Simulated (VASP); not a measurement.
Wanted: the native input for a VASP 6.6.1 run.

| Item | Value |
| --- | --- |
| Task | relaxation of the atoms |
| Functional | LDA |
| Potentials or basis | VASP PAW LDA potentials, release 64 (Cu) |
| Cutoff | 520 eV |
| k mesh | 8 × 8 × 1 |
| Occupations | gaussian, width 0.1 eV |
| Spin | no spin polarisation |
| Dipole correction | yes |
| Atoms held fixed (from 0) | [0, 1, 2, 3] |
| Further INCAR settings | ALGO = Normal; EDIFF = 1e-07; NELMDL = -8; IBRION = 2; EDIFFG = -0.03; NSW = 90 |

The structure of Cu lies in POSCAR:

```
Cu
1.0
    3.5186379850      0.0000000000      0.0000000000
    0.0000000000      3.5186379850      0.0000000000
    0.0000000000      0.0000000000     24.0372759700
Cu
10
Selective dynamics
Direct
    0.0000000000      0.5000000000      0.3536174403  F F F
    0.5000000000      0.0000000000      0.3536174403  F F F
    0.5000000000      0.5000000000      0.4268087201  F F F
    0.0000000000      0.0000000000      0.4268087201  F F F
    0.0000000000      0.5000000000      0.5000000000  T T T
    0.5000000000      0.0000000000      0.5000000000  T T T
    0.5000000000      0.5000000000      0.5731912799  T T T
    0.0000000000      0.0000000000      0.5731912799  T T T
    0.0000000000      0.5000000000      0.6463825597  T T T
    0.5000000000      0.0000000000      0.6463825597  T T T
```

These files were run (other wordings do the same):

INCAR

```
SYSTEM = Cu
PREC = Accurate
ENCUT = 520
EDIFF = 1E-7
ISMEAR = 0
SIGMA = 0.1
LREAL = .FALSE.
LASPH = .TRUE.
NELM = 120
ALGO = Normal
ISIF = 2
LWAVE = .FALSE.
LCHARG = .FALSE.
LDIPOL = .TRUE.
IDIPOL = 3
DIPOL = 0.5 0.5 0.500
GGA = CA
IBRION = 2
NSW = 90
EDIFFG = -0.03
GGA_COMPAT = .FALSE.
NELMIN = 4
NELMDL = -8
KPAR = 4
```

KPOINTS

```
Automatic mesh
0
G
  8 8 1
  0 0 0
```

Potentials or basis: VASP PAW LDA potentials, release 64 (Cu).

Command:

```bash
$ cat potpaw_LDA.64/Cu/POTCAR > POTCAR
$ mpirun -np 4 vasp_std > vasp.out
```

It gave:

```yaml
Energy_gained_by_relaxing: 1.6 meV/atom
Ionic_steps: 5
Band_gap_on_the_k_mesh: zero (bands 55 and 56 overlap by 1.13 eV)
```

It took 14 min on 4 MPI ranks on Oxide Virtual Turin-like Processor (shared host), peak memory 0.4 GiB a rank.
